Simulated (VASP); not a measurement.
Sc2Mo:

```
CELL_PARAMETERS angstrom
0.00000 3.84980 3.84980
3.84980 0.00000 3.84980
3.84980 3.84980 0.00000
ATOMIC_POSITIONS crystal
Sc 0.25000 0.25000 0.25000
Sc 0.75000 0.75000 0.75000
Mo 0.50000 0.50000 0.50000
```

The cell was generated, and may not be a known phase.

```yaml
Program: VASP 6.6.1
Task: relaxation of cell and atoms
Functional: PBE
Potentials_or_basis: VASP PAW PBE potentials, release 64 (Sc_sv, Mo_sv)
Cutoff: 600 eV
k_mesh: 4 × 4 × 4
Occupations: gaussian, width 0.1 eV
Spin: no spin polarisation
```

At the start: pressure -13.5 GPa; volume 38.04 Å³/atom.

Q: How do energy, volume and symmetry change on relaxing?

A: Over 3 steps the energy falls by 945.2 meV/atom and the volume is 22.82 Å³/atom (-40.0 %); space group Fm-3m (No. 225, to 0.1 Å) before and after.

Step by step:
| step | energy change (eV) | largest force (eV/Å) | pressure (GPa) | volume (Å³) |
| --- | --- | --- | --- | --- |
| 1 | 0.0000 | 0.0000 | -13.51 | 114.12 |
| 2 | -2.8348 | 0.0000 | -0.48 | 68.93 |
| 3 | -2.8356 | 0.0000 | -0.06 | 68.46 |

Final structure:
```
Sc Mo
1.0
     0.00000    3.24687    3.24687
     3.24687    0.00000    3.24687
     3.24687    3.24687    0.00000
Sc Mo
2 1
Cartesian
  1.6234 1.6234 1.6234
  4.8703 4.8703 4.8703
  3.2469 3.2469 3.2469
```

Caveat: the volume moved by over 15 % at a fixed basis, so the end points are rough.

Timing: the PBE cell relaxation behind this (3 atoms in its input) needed 88 s (wall time) on one MPI rank of AMD EPYC 7R13 (Zen 3). Launch command: `mpirun -np 1 vasp_std > vasp.out`. The host was shared with other jobs, which can slow a run.
